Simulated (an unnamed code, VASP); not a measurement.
SnSe2 in VASP and in the unnamed code

```
CELL_PARAMETERS angstrom
3.58629 0.00000 0.00000
-1.79314 3.10582 0.00000
0.00000 0.00000 6.93017
ATOMIC_POSITIONS crystal
Sn 0.00000 0.00000 0.00000
Se 0.33333 0.66667 0.25000
Se 0.66667 0.33333 0.75000
```

Alike in both runs: task single point; functional r2SCAN; k mesh 12 × 12 × 6; occupations gaussian, width 0.05 eV; no spin polarisation.

```csv
,VASP,unnamed code
version,VASP 6.6.1,unnamed code
potentials or method,"VASP PAW PBE potentials, release 64 (Sn_d, Se)","scalar-relativistic, plane waves, PAW"
plane-wave cutoff (eV),520,500
valence electrons in the cell,26,46
```

```csv
,VASP,unnamed code,unnamed code less VASP
gap on the k mesh at the Fermi level (eV),0.12,0.11,-0.003
least direct gap on the mesh (eV),0.96,0.96,-0.001
pressure (GPa),4.0,4.0,-0.07
"traceless stress, the component that is largest in VASP (GPa)",-10.42,-10.42,+0.002
rms of the force components (eV/Å),0.411,0.419,+0.0071
```

VASP's potentials were made for PBE, not for r2SCAN. Atom by atom the forces differ by 0.007 eV/Å (rms over components). VASP's potentials hold 26 valence electrons a cell and the unnamed code's 46, so a difference there can come from the potentials and not from the codes.

Run times:

- unnamed code: 11 s of wall time on 1 thread of an Intel Xeon 6975P-C (Granite Rapids), started by `dft run input.yaml --threads 1 --pin off --max-ram 2560MiB --backend cpu --events-out ev --progress --plain --runs-dir out`.

Each time is that of a single run on a shared host, so it is rough. A run may also have computed things that aren't shown. The unnamed code was a development build.
